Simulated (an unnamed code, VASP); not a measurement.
**One calculation of CsI, two programs**

```xyz
2
Lattice="4.5032 0.0000 0.0000 0.0000 4.5032 0.0000 0.0000 0.0000 4.5032" Properties=species:S:1:pos:R:3 pbc="T T T"
Cs    0.0100    0.0100    0.0100
I     2.2516    2.2516    2.2516
```

Change from the starting cell: atom 1 moved by [0.01, 0.01, 0.01] A.

Alike in both runs: task single point; functional PBEsol; k mesh 6 × 6 × 6; no spin polarisation.

|  | VASP | unnamed code |
| --- | --- | --- |
| version | VASP 6.6.1 | unnamed code |
| potentials or method | VASP PAW PBE potentials, release 64 (Cs_sv, I), cutoff 500 eV | all-electron LAPW, scalar-relativistic |
| occupations | gaussian, width 0.01 eV | fixed |

The unnamed code gave:

| Quantity | Value |
| --- | --- |
| gap on the k mesh at the Fermi level (eV) | 3.85 |
| pressure (GPa) | 0.0 |
| rms of the force components (eV/Å) | 0.008 |

**Question.** Estimate VASP's values.

**Answer.** gap on the k mesh at the Fermi level (eV): 3.84; pressure (GPa): 0.1; rms of the force components (eV/Å): 0.008.

VASP's potentials were made for PBE, not for PBEsol. Atom by atom the forces differ by 0.000 eV/Å (rms over components). The unnamed code ran all-electron here, and VASP with PAW potentials.

Neither program's run includes spin-orbit coupling.

Run times:

|  | VASP | unnamed code |
| --- | --- | --- |
| wall time | not given | 20 s |
| run on | 1 core | 1 thread |
| processor | Intel Xeon Platinum 8259CL (Skylake/Cascade Lake) | Arm Neoverse V1 |
| launch command | `mpirun -np 1 vasp_std > vasp.out` | `dft run input.yaml --threads 1 --pin off --max-ram 3072MiB --backend cpu --events-out ev --progress --plain --runs-dir out` |

Each time is that of a single run on a shared host, so it is rough. A run may also have computed things that aren't shown. The unnamed code was a development build. These times show the scale of the cost.
